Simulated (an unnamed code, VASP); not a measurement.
## GaSb in VASP and in the unnamed code

Contents of POSCAR:

```
GaSb
1.0
    0.0000000000      3.0658848228      3.0658848228
    3.0658848228      0.0000000000      3.0658848228
    3.0658848228      3.0658848228      0.0000000000
Ga Sb
1 1
Direct
    0.0000000000      0.0000000000      0.0000000000
    0.2500000000      0.2500000000      0.2500000000
```

The input INCAR.step1:

```
PREC = Accurate
ENCUT = 400
EDIFF = 1E-5
ISMEAR = 0
SIGMA = 0.01
LREAL = False
LASPH = True
NELM = 120
ALGO = Normal
ISIF = 2
LWAVE = True
LCHARG = False
GGA = PE
NBANDS = 16
GGA_COMPAT = False
```

The input INCAR.step2:

```
PREC = Accurate
ENCUT = 400
EDIFF = 1E-6
ISMEAR = 0
SIGMA = 0.01
LREAL = False
LASPH = True
NELM = 120
ALGO = Normal
ISIF = 2
LWAVE = False
LCHARG = False
GGA = PE
LHFCALC = True
AEXX = 0.25
PRECFOCK = Normal
ISTART = 1
NBANDS = 16
GGA_COMPAT = False
```

KPOINTS

```
Automatic mesh
0
Gamma
  6 6 6
```

Input for the unnamed code:

```yaml
crystal:
  lattice:
    - [0.0, 3.0658848228, 3.0658848228]
    - [3.0658848228, 0.0, 3.0658848228]
    - [3.0658848228, 3.0658848228, 0.0]
  atoms:
    - { symbol: Ga, position: [0.0, 0.0, 0.0] }
    - { symbol: Sb, position: [0.25, 0.25, 0.25] }
kpoints:
  mp_grid: { grid: [6, 6, 6] }
  band_path:
    path:
      - [0.0, 0.0, 0.0]
      - [-0.5, -0.5, 0.0]
      - [-0.375, -0.375, 0.25]
      - [-0.375, 0.0, 0.375]
      - [0.0, 0.0, 0.5]
      - [-0.5, -0.25, 0.25]
    npoints: 1
hamiltonian:
  xc: pbe0
scf:
  occupations: { method: fixed }
  n_extra_bands: 4
output:
  forces: true
  stress: true
  eigenvalues: true
```

Alike in both runs: task single point; functional PBE0; k mesh 6 × 6 × 6; no spin polarisation.

|  | VASP | unnamed code |
| --- | --- | --- |
| version | VASP 6.6.1 | unnamed code |
| potentials or method | VASP PAW PBE potentials, release 64 (Ga_d, Sb) | plane waves, PAW |
| plane-wave cutoff (eV) | 400 | 420 |
| occupations | gaussian, width 0.01 eV | fixed |
| valence electrons in the cell | 18 | 28 |

|  | VASP | unnamed code | unnamed code less VASP |
| --- | --- | --- | --- |
| gap on the k mesh at the Fermi level (eV) | 1.39 | 1.33 | -0.057 |

VASP's potentials hold 18 valence electrons a cell and the unnamed code's 28, so a difference there can come from the potentials and not from the codes. The unnamed code's warnings: little group invariance lost, stress exchange threshold loose, stress scf threshold loose.

Spin-orbit coupling is off throughout.

Time and hardware:

- unnamed code: 154 s of wall time on 2 threads (processor not recorded), started by `dft run input.yaml --threads 2 --pin off --max-ram 2211MiB --backend cpu --events-out ev --progress --plain --runs-dir out`.

Each time is that of a single run on a shared host, so it is rough. A run may also have computed things that aren't shown. The unnamed code was a development build.
